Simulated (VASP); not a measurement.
# Ru (P6_3/mmc) in VASP: further runs

Runs on Ru. Level: r2SCAN. Tasks: single point.

All numbers are computed with VASP 6.6.1; they aren't measurements. Logs are shortened: lines on timing, memory, paths and dates and some standing lists are left out, and cuts for length are marked.

## (1) The cell of the first run

The structure is hexagonal, space group P6_3/mmc (No. 194). Conventional cell: a = 2.708 Å, b = 2.708 Å, c = 4.268 Å, α = 90.00°, β = 90.00°, γ = 120.00°. Within 3.5 Å of Ru (site symmetry -6m2) lie 12 Ru at 2.65 to 2.71 Å.

## (2) Single point, r2SCAN

File POSCAR:

```
Ru
1.0
    2.7078263400      0.0000000000      0.0000000000
   -1.3539131700      2.3450464000      0.0000000000
    0.0000000000      0.0000000000      4.2681017800
Ru
2
Direct
    0.3333333300      0.6666666700      0.2500000000
    0.6666666700      0.3333333300      0.7500000000
```

File INCAR.step1:

```
SYSTEM = Ru
PREC     = Accurate       ! precision mode
ENCUT    = 550            ! plane-wave cutoff, eV
ISMEAR   = 0              ! smearing method
SIGMA    = 0.1            ! smearing width, eV
LREAL    = .False.        ! projectors in reciprocal space
LASPH    = .True.         ! aspherical terms in the spheres
NELM     = 120            ! most SCF steps
NBANDS   = 21             ! bands
GGA      = PE             ! functional
ALGO     = Normal         ! electronic algorithm
EDIFF    = 1E-5           ! SCF threshold, eV
LWAVE    = .True.         ! write WAVECAR
LCHARG   = .False.        ! write CHGCAR
GGA_COMPAT= .False.
```

File INCAR.step2:

```
SYSTEM = Ru
PREC     = Accurate       ! precision mode
ENCUT    = 550            ! plane-wave cutoff, eV
EDIFF    = 1E-6           ! SCF threshold, eV
ISMEAR   = 0              ! smearing method
SIGMA    = 0.1            ! smearing width, eV
LREAL    = .False.        ! projectors in reciprocal space
LASPH    = .True.         ! aspherical terms in the spheres
NELM     = 120            ! most SCF steps
ALGO     = Normal         ! electronic algorithm
ISIF     = 2              ! what is computed and relaxed
LWAVE    = .False.        ! write WAVECAR
LCHARG   = .False.        ! write CHGCAR
METAGGA  = R2SCAN         ! meta-GGA
LMIXTAU  = .True.       
NBANDS   = 21             ! bands
ISTART   = 1            
GGA_COMPAT= .False.
```

File KPOINTS:

```
regular mesh
0
Gamma
  6 6 4
  0 0 0
```

Potentials or basis: VASP PAW PBE potentials, release 64 (Ru_pv).

Started as:

```
cat potpaw_PBE.64/Ru_pv/POTCAR > POTCAR
cp INCAR.step1 INCAR
mpirun -np 1 vasp_std > vasp.out
cp INCAR.step2 INCAR
mpirun -np 1 vasp_std > vasp.out
```

OUTCAR:

```text
SYSTEM = Ru
   PREC = Accurate
   ENCUT = 550
   EDIFF = 1E-6
   ISMEAR = 0
   LREAL = .False.
   LASPH = .True.
   NELM = 120
   ISIF = 2
   METAGGA = R2SCAN
   ISTART = 1

 ion  position               nearest neighbor table
   1  0.333  0.667  0.250-   2 2.65   2 2.65   2 2.65   2 2.65   2 2.65   2 2.65
   2  0.667  0.333  0.750-   1 2.65   1 2.65   1 2.65   1 2.65   1 2.65   1 2.65

  LATTYP: Found a hexagonal cell.
 ALAT       =     2.7078263400
 C/A-ratio  =     1.5762095659

  Lattice vectors:

 A1 = (   2.7078263400,   0.0000000000,   0.0000000000)
 A2 = (  -1.3539131700,   2.3450464000,   0.0000000000)
 A3 = (   0.0000000000,   0.0000000000,   4.2681017800)

Analysis of symmetry for initial positions (statically):
=====================================================================
 Subroutine PRICEL returns:
 Original cell was already a primitive cell.

 Routine SETGRP: Setting up the symmetry group for a
 hexagonal supercell.

 Subroutine GETGRP returns: Found 24 space group operations
 (whereof 12 operations were pure point group operations)
 out of a pool of 24 trial point group operations.

The static configuration has the point symmetry D_3d.
 The point group associated with its full space group is D_6h.

Analysis of symmetry for dynamics (positions and initial velocities):
=====================================================================
 Subroutine PRICEL returns:
 Original cell was already a primitive cell.

 Routine SETGRP: Setting up the symmetry group for a
 hexagonal supercell.

 Subroutine GETGRP returns: Found 24 space group operations
 (whereof 12 operations were pure point group operations)
 out of a pool of 24 trial point group operations.

The dynamic configuration has the point symmetry D_3d.
 The point group associated with its full space group is D_6h.

 Subroutine INISYM returns: Found 24 space group operations
 (whereof 12 operations are pure point group operations),
 and found     1 'primitive' translations

----------------------------------------------------------------------------------------

                                     Primitive cell

  volume of cell :      27.1024

  direct lattice vectors                    reciprocal lattice vectors
     2.707826340  0.000000000  0.000000000     0.369299901  0.213215397  0.000000000
    -1.353913170  2.345046400  0.000000000     0.000000000  0.426430795  0.000000000
     0.000000000  0.000000000  4.268101780     0.000000000  0.000000000  0.234296193

  length of vectors
     2.707826340  2.707826340  4.268101780     0.426430795  0.426430795  0.234296193

  position of ions in fractional coordinates (direct lattice)
     0.333333330  0.666666670  0.250000000
     0.666666670  0.333333330  0.750000000

  ion indices of the primitive-cell ions
   primitive index   ion index
                 1           1
                 2           2

----------------------------------------------------------------------------------------

 KPOINTS: regular mesh

Automatic generation of k-mesh.
 Grid dimensions read from file:
 generate k-points for:    6    6    4

 Generating k-lattice:

  Cartesian coordinates                     Fractional coordinates (reciprocal lattice)
     0.061549984  0.035535900  0.000000000     0.166666667  0.000000000  0.000000000
     0.000000000  0.071071799  0.000000000     0.000000000  0.166666667  0.000000000
     0.000000000  0.000000000  0.058574048     0.000000000  0.000000000  0.250000000

  Length of vectors
     0.071071799  0.071071799  0.058574048

  Shift w.r.t. Gamma in fractional coordinates (k-lattice)
     0.000000000  0.000000000  0.000000000

 Subroutine IBZKPT returns following result:
 ===========================================

 Found     21 irreducible k-points:

 Following reciprocal coordinates:
            Coordinates               Weight
  0.000000  0.000000  0.000000      1.000000
  0.166667 -0.000000  0.000000      6.000000
  0.333333 -0.000000  0.000000      6.000000
  0.500000  0.000000  0.000000      3.000000
  0.166667  0.166667  0.000000      6.000000
  0.333333  0.166667  0.000000     12.000000
[... 13 lines left out ...]
  0.333333  0.166667  0.500000     12.000000
  0.333333  0.333333  0.500000      2.000000
   k-points           NKPTS =     21   k-points in BZ     NKDIM =     21   number of bands    NBANDS=     21
   number of dos      NEDOS =    301   number of ions     NIONS =      2
   total plane-waves  NPLWV =  20736
   dimension x,y,z NGX =    24 NGY =   24 NGZ =   36
   dimension x,y,z NGXF=    48 NGYF=   48 NGZF=   72
   ions per type =               2
   NGX,Y,Z   is equivalent  to a cutoff of  14.73, 14.73, 14.02 a.u.
   NGXF,Y,Z  is equivalent  to a cutoff of  29.47, 29.47, 28.04 a.u.
 SYSTEM =  Ru
   PREC   = accura    normal or accurate (medium, high low for compatibility)
   ISTART =      1    job   : 0-new  1-cont  2-samecut
   ICHARG =      0    charge: 1-file 2-atom 10-const
   ISPIN  =      1    spin polarized calculation?
   LNONCOLLINEAR =      F non collinear calculations
   LSORBIT =      F    spin-orbit coupling
   LASPH  =      T    aspherical Exc in radial PAW
   ENCUT  =  550.0 eV  40.42 Ry    6.36 a.u.   5.18  5.18  8.16*2*pi/ulx,y,z
   NELM   =    120;   NELMIN=  2; NELMDL=  0     # of ELM steps
   EDIFF  = 0.1E-05   stopping-criterion for ELM
   LREAL  =      F    real-space projection
   EDIFFG = 0.1E-04   stopping-criterion for IOM
   NSW    =      0    number of steps for IOM
   IBRION =     -1    ionic relax: 0-MD 1-quasi-New 2-CG
   NFREE  =      0    steps in history (QN), initial steepest desc. (CG)
   ISIF   =      2    stress and relaxation
   ISYM   =      2    0-nonsym 1-usesym 2-fastsym
   POTIM  = 0.5000    time-step for ionic-motion
   TEBEG  =    0.0;   TEEND  =   0.0 temperature during run
   PSTRESS=    0.0 pullay stress
   NELECT =      28.0000    total number of electrons
   NUPDOWN=      -1.0000    fix difference up-down
   EMIN   =  10.00;   EMAX   =-10.00  energy-range for DOS
   EFERMI =   0.00;   METHOD = LEGACY
   ISMEAR =     0;   SIGMA  =   0.10  broadening in eV -4-tet -1-fermi 0-gaus
   EFERMI_NEDOS =   21; number of points for ismear=-14 and -15
   IALGO  =     38    algorithm
   IMIX   =      4    mixing-type and parameters
     AMIX     =   0.40;   BMIX     =  1.00
     AMIX_MAG =   1.60;   BMIX_MAG =  1.00
  volume/ion in A,a.u.               =      13.55        91.45
  Fermi-wavevector in a.u.,A,eV,Ry     =   1.654977  3.127452 37.265640  2.738947
  Thomas-Fermi vector in A             =   2.743152
   LORBIT       =      0    0 simple, 1 ext, 2 COOP (PROOUT), +10 PAW based schemes
   METAGGA = R2SCAN    functional components
   LHFCALC =     F    Hartree Fock is set to
   AEXX    =    0.0000 exact exchange contribution
   IVDW    =     0    specifies the selected vdW correction
   LEPSILON=     F    determine dielectric tensor
   LRPA    =     F    only Hartree local field effects (RPA)
 non-spin polarized calculation
 Gauss-broadening in eV      SIGMA  =   0.10
  energy-cutoff  :      550.00
  volume of cell :       27.10
 maximum number of plane-waves:       810
 NGX is ok and might be reduce to    24

 number of electron      28.0000001 magnetization

 Free energy of the ion-electron system (eV)
  ---------------------------------------------------
  ext. energy  EPLUGINS =         0.00000000
  ---------------------------------------------------
  free energy    TOTEN  =       -50.78879180 eV

  energy without entropy =      -50.77348242  energy(sigma->0) =      -50.78113711

 E-fermi :  13.0098     XC(G=0): -15.4213

 val. band max:       13.0083070201   @ k =   0.3333   0.1667   0.2500
 cond. band min:      13.0868829216   @ k =   0.1667   0.1667   0.2500
 fundamental gap:      0.0785759015
 Fermi energy:        13.0097712537

 k-point     1 :       0.0000    0.0000    0.0000
  band No.  band energies     occupation
      1     -32.3428      2.00000
      2     -31.3210      2.00000
      3     -31.3210      2.00000
      4     -31.1331      2.00000
      5     -31.1331      2.00000
      6     -31.0916      2.00000
[... 13 lines left out ...]
     20      21.1599      0.00000
     21      23.6747      0.00000

 k-point     2 :       0.1667   -0.0000    0.0000
  band No.  band energies     occupation
      1     -32.2435      2.00000
      2     -31.5216      2.00000
      3     -31.3874      2.00000
      4     -31.3396      2.00000
      5     -31.1613      2.00000
      6     -31.1403      2.00000
[... 13 lines left out ...]
     20      21.1599      0.00000
     21      23.4987      0.00000

 k-point     3 :       0.3333   -0.0000    0.0000
  band No.  band energies     occupation
      1     -32.0003      2.00000
      2     -31.9227      2.00000
      3     -31.7276      2.00000
      4     -31.5109      2.00000
      5     -31.2816      2.00000
      6     -31.2248      2.00000
[... 13 lines left out ...]
     20      22.6768      0.00000
     21      23.0196      0.00000

 k-point     4 :       0.5000    0.0000    0.0000
  band No.  band energies     occupation
      1     -32.1222      2.00000
      2     -31.9113      2.00000
      3     -31.8179      2.00000
      4     -31.5697      2.00000
      5     -31.4125      2.00000
      6     -31.2585      2.00000
[... 13 lines left out ...]
     20      21.1598      0.00000
     21      24.4342      0.00000

 k-point     5 :       0.1667    0.1667    0.0000
  band No.  band energies     occupation
      1     -32.0701      2.00000
      2     -31.7327      2.00000
      3     -31.7077      2.00000
      4     -31.4400      2.00000
      5     -31.2680      2.00000
      6     -31.2373      2.00000
[... 13 lines left out ...]
     20      21.6842      0.00000
     21      23.3641      0.00000

 k-point     6 :       0.3333    0.1667    0.0000
  band No.  band energies     occupation
      1     -32.0186      2.00000
      2     -31.8468      2.00000
      3     -31.8212      2.00000
      4     -31.6323      2.00000
      5     -31.4091      2.00000
      6     -31.3762      2.00000
[... 13 lines left out ...]
     20      21.4845      0.00000
     21      24.5293      0.00000

 k-point     7 :       0.3333    0.3333    0.0000
  band No.  band energies     occupation
      1     -31.9771      2.00000
      2     -31.7858      2.00000
      3     -31.7858      2.00000
      4     -31.6021      2.00000
      5     -31.6021      2.00000
      6     -31.5750      2.00000
[... 13 lines left out ...]
     20      21.1600      0.00000
     21      21.1600      0.00000
[... 219 lines left out ...]
      1     -32.0568      2.00000
      2     -32.0568      2.00000
      3     -31.4063      2.00000
      4     -31.4063      2.00000
      5     -31.3692      2.00000
      6     -31.3692      2.00000
[... 13 lines left out ...]
     20      21.1598      0.00000
     21      27.0607      0.00000

 k-point    18 :       0.5000    0.0000    0.5000
  band No.  band energies     occupation
      1     -32.2196      2.00000
      2     -32.2196      2.00000
      3     -31.4158      2.00000
      4     -31.4158      2.00000
      5     -31.4028      2.00000
      6     -31.4028      2.00000
[... 13 lines left out ...]
     20      21.1597      0.00000
     21      23.8608      0.00000

 k-point    19 :       0.1667    0.1667    0.5000
  band No.  band energies     occupation
      1     -31.9534      2.00000
      2     -31.9534      2.00000
      3     -31.4513      2.00000
      4     -31.4513      2.00000
      5     -31.3249      2.00000
      6     -31.3249      2.00000
[... 13 lines left out ...]
     20      21.1598      0.00000
     21      29.0187      0.00000

 k-point    20 :       0.3333    0.1667    0.5000
  band No.  band energies     occupation
      1     -32.1314      2.00000
      2     -32.1314      2.00000
      3     -31.5890      2.00000
      4     -31.5890      2.00000
      5     -31.3241      2.00000
      6     -31.3241      2.00000
[... 13 lines left out ...]
     20      21.1598      0.00000
     21      25.1534      0.00000

 k-point    21 :       0.3333    0.3333    0.5000
  band No.  band energies     occupation
      1     -32.0739      2.00000
      2     -32.0739      2.00000
      3     -31.7790      2.00000
      4     -31.7790      2.00000
      5     -31.3005      2.00000
      6     -31.3005      2.00000
[... 13 lines left out ...]
     20      21.5778      0.00000
     21      23.9257      0.00000

------------------------ aborting loop because EDIFF is reached ----------------------------------------

  FORCE on cell =-STRESS in cart. coord.  units (eV):
  Direction    XX          YY          ZZ          XY          YZ          ZX
  --------------------------------------------------------------------------------------
  -------------------------------------------------------------------------------------
  Total        0.4212846      0.4212846     -0.3945714     -0.0000000      0.0000000      0.0000000
  in kB       24.9045783     24.9045783    -23.3254044     -0.0000000      0.0000000      0.0000000
  external PRESSURE =       8.8279174 kB  Pullay stress =       0.0000000 kB

 VOLUME and BASIS-vectors are now :
 -----------------------------------------------------------------------------
  energy-cutoff  :      550.00
  volume of cell :       27.10
      direct lattice vectors                 reciprocal lattice vectors
     2.707826340  0.000000000  0.000000000     0.369299901  0.213215397  0.000000000
    -1.353913170  2.345046400  0.000000000     0.000000000  0.426430795  0.000000000
     0.000000000  0.000000000  4.268101780     0.000000000  0.000000000  0.234296193

 POSITION                                       TOTAL-FORCE (eV/Angst)
 -----------------------------------------------------------------------------------
     -0.00000      1.56336      1.06703         0.000000      0.000000      0.000000
      1.35391      0.78168      3.20108        -0.000000     -0.000000      0.000000
 -----------------------------------------------------------------------------------
    total drift:                               -0.000004      0.000003     -0.000000

  FREE ENERGIE OF THE ION-ELECTRON SYSTEM (eV)
  ---------------------------------------------------
  free  energy   TOTEN  =       -50.7887918011 eV

  energy  without entropy=      -50.7734824230  energy(sigma->0) =      -50.78113711
```

It took 50 s on 1 thread of Intel Xeon 8481C, shared host; peak memory 0.16 GiB.

What came out:

* Free energy: -50.7888 eV
* Pressure: 0.9 GPa
* Band gap on the k mesh: zero (bands 14 and 15 overlap by 2.97 eV)

Caveat: the k points lie up to 0.45 Å⁻¹ apart, too coarse for converged energies and pressures of a metal; the PAW data sets were made with another functional, which shifts forces and pressure a little.

## (3) Single point, r2SCAN

This run uses another cell than the first one, of 13.49 Å³/atom.

File POSCAR:

```
Ru
1.0
    2.7024648049      0.0000000000      0.0000000000
   -1.3512324024      2.3404031738      0.0000000000
    0.0000000000      0.0000000000      4.2658389686
Ru
2
Direct
    0.3333333333      0.6666666667      0.2500000000
    0.6666666667      0.3333333333      0.7500000000
```

File INCAR.step1:

```
SYSTEM = Ru
  PREC = Accurate
  ENCUT = 550
  ISMEAR = 0
  SIGMA = 0.1
  LREAL = .False.
  LASPH = .True.
  NELM = 120
  NBANDS = 21
  GGA = PE
  ALGO = Normal
  EDIFF = 1E-5
  LWAVE = .True.
  LCHARG = .False.
  GGA_COMPAT = .False.
```

File INCAR.step2:

```
SYSTEM = Ru
  PREC = Accurate
  ENCUT = 550
  EDIFF = 1E-6
  ISMEAR = 0
  SIGMA = 0.1
  LREAL = .False.
  LASPH = .True.
  NELM = 120
  ALGO = Normal
  ISIF = 2
  LWAVE = .False.
  LCHARG = .True.
  METAGGA = R2SCAN
  LMIXTAU = .True.
  LELF = .True.
  LVHAR = .True.
  NBANDS = 21
  ISTART = 1
  GGA_COMPAT = .False.
```

File KPOINTS:

```
Automatic mesh
0
Gamma
  18 18 10
  0 0 0
```

Potentials or basis: VASP PAW PBE potentials, release 64 (Ru_pv).

Started as:

```
cat potpaw_PBE.64/Ru_pv/POTCAR > POTCAR
cp INCAR.step1 INCAR
mpirun -np 1 vasp_std > vasp.out
cp INCAR.step2 INCAR
mpirun -np 1 vasp_std > vasp.out
```

Run time: 5.2 min. Hardware: 1 thread of Intel Xeon 8481C, shared host; peak memory 0.24 GiB.

It converged, with:

```yaml
Free_energy: -50.8582 eV
Pressure: 1.5 GPa
Band_gap_on_the_k_mesh: zero (bands 14 and 15 overlap by 3.29 eV)
```

Stress tensor (GPa, compression positive):
```
1.45 0.00 0.00
0.00 1.45 0.00
0.00 0.00 1.65
```

Levels at points of the mesh, in eV from the Fermi level:
| k point | band 12 | band 13 | band 14 | band 15 | band 16 | band 17 |
| --- | --- | --- | --- | --- | --- | --- |
| (0.00, 0.00, 0.00) | -2.00 | -2.00 | -1.49 | -1.49 | 1.25 | 1.25 |
| (0.50, 0.00, 0.00) | -1.88 | -1.57 | 1.49 | 1.93 | 2.03 | 4.27 |
| (0.00, 0.00, 0.50) | -2.91 | -2.83 | -2.83 | 0.58 | 0.58 | 0.58 |
| (0.50, 0.00, 0.50) | -1.12 | 0.48 | 0.48 | 1.76 | 1.76 | 3.57 |

Caveat: the PAW data sets were made with another functional, which shifts forces and pressure a little.

The gap in the log of VASP goes by the Fermi energy; the results here count the filled bands.